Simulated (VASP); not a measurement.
Here is a VASP 6.6.1 calculation.

INCAR

```
  ALGO = Normal
  EDIFF = 1E-6
  ENCUT = 500
  GGA = PE
  GGA_COMPAT = F
  ISIF = 2
  ISMEAR = -1
  LASPH = T
  LCHARG = F
  LREAL = F
  LWAVE = F
  NBANDS = 19
  NELM = 120
  PREC = Accurate
  SIGMA = 0.1
```

Contents of KPOINTS:

```
k-points
0
Gamma
  12 12 7
```

File POSCAR:

```
Ti
1.0
    2.9064016300      0.0000000000      0.0000000000
   -1.4532008200      2.5170176500      0.0000000000
    0.0000000000      0.0000000000      4.6667000000
Ti
2
Direct
    0.3333333300      0.6666666700      0.2500000000
    0.6666666700      0.3333333300      0.7500000000
```

Potentials or basis: VASP PAW PBE potentials, release 64 (Ti_sv).

Launch:

```console
$ cat potpaw_PBE.64/Ti_sv/POTCAR > POTCAR
$ mpirun -np 1 vasp_std > vasp.out
```

(1) Predict the band gap on the k mesh.

(2) Estimate the pressure.

Results:

(1) zero (bands 12 and 13 overlap by 1.09 eV).

(2) 2.0 GPa.

Cost: the PBE single point behind this (2 atoms in its input) needed 40 s (wall time) on one MPI rank of Intel Xeon 8481C. The host was shared, so the time is rough.
